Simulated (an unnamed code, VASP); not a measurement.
**Mn: VASP beside the unnamed code**

INCAR

```
PREC     = Accurate       # precision mode
ENCUT    = 520            # plane-wave cutoff, eV
EDIFF    = 1E-6           # SCF threshold, eV
ISMEAR   = -1             # smearing method
SIGMA    = 0.05           # smearing width, eV
LREAL    = False          # projectors in reciprocal space
LASPH    = True           # aspherical terms in the spheres
NELM     = 150            # most SCF steps
ALGO     = Normal         # electronic algorithm
ISIF     = 2              # what is computed and relaxed
LWAVE    = False          # write WAVECAR
LCHARG   = False          # write CHGCAR
ISPIN    = 2              # spin polarisation
MAGMOM   = 1.516 -1.516   # initial moments
LORBIT   = 11             # projections on sites
LMAXMIX  = 4              # l up to which the mixer works
GGA      = PS             # functional
NBANDS   = 24             # bands
```

KPOINTS

```
Automatic mesh
0
Gamma
  12 12 12
```

File POSCAR:

```
Mn
1.0
    0.0000000000      2.4194523259      2.4194523259
    2.4194523259      0.0000000000      2.4194523259
    2.4194523259      2.4194523259      0.0000000000
Mn
2
Direct
    0.1250000000      0.1250000000      0.1250000000
    0.8750000000      0.8750000000      0.8750000000
```

Input for the unnamed code:

```yaml
crystal:
  lattice:
    - [0.0, 2.4194523259, 2.4194523259]
    - [2.4194523259, 0.0, 2.4194523259]
    - [2.4194523259, 2.4194523259, 0.0]
  atoms:
    - { symbol: Mn, position: [0.125, 0.125, 0.125], spin: 1.516 }
    - { symbol: Mn, position: [0.875, 0.875, 0.875], spin: -1.516 }
hamiltonian:
  xc: pbesol
  pseudopotentials:
    kind: paw
    paw:
      Mn: "pseudopotentials/Mn.paw"
basis:
  ecutwfc: 420
  fft_grid_basis: typed
kpoints:
  mp_grid: { grid: [12, 12, 12], shift: [0, 0, 0] }
magnetization:
  spin_polarized: true
scf:
  occupations: { method: fermi_dirac, width: 0.05 }
  lower_state_search: "off"
output:
  stress: true
```

Alike in both runs: task single point; functional PBEsol; k mesh 12 × 12 × 12; occupations fermi-dirac, width 0.05 eV; collinear spin.

|  | VASP | unnamed code |
| --- | --- | --- |
| version | VASP 6.6.1 | unnamed code |
| potentials or method | VASP PAW PBE potentials, release 64 (Mn_pv) | plane waves (420 eV) with PAW, scalar-relativistic |
| plane-wave cutoff (eV) | 520 | 420 |
| valence electrons in the cell | 26 | 30 |

|  | VASP | unnamed code | unnamed code less VASP |
| --- | --- | --- | --- |
| pressure (GPa) | 9.8 | 8.9 | -0.94 |
| net moment per atom (μB) | 0.00 | 0.00 | 0.000 |
| size of the moment on the site where the two differ most (μB) | 1.11 | 1.00 | -0.114 |

VASP's potentials were made for PBE, not for PBEsol, and the unnamed code warns of the same on its side. Site moments also hang on the region over which each program counts them. With one functional, cell and mesh, what is left measures potentials, basis and numerics. VASP's potentials hold 26 valence electrons a cell and the unnamed code's 30, so a difference there can come from the potentials and not from the codes.
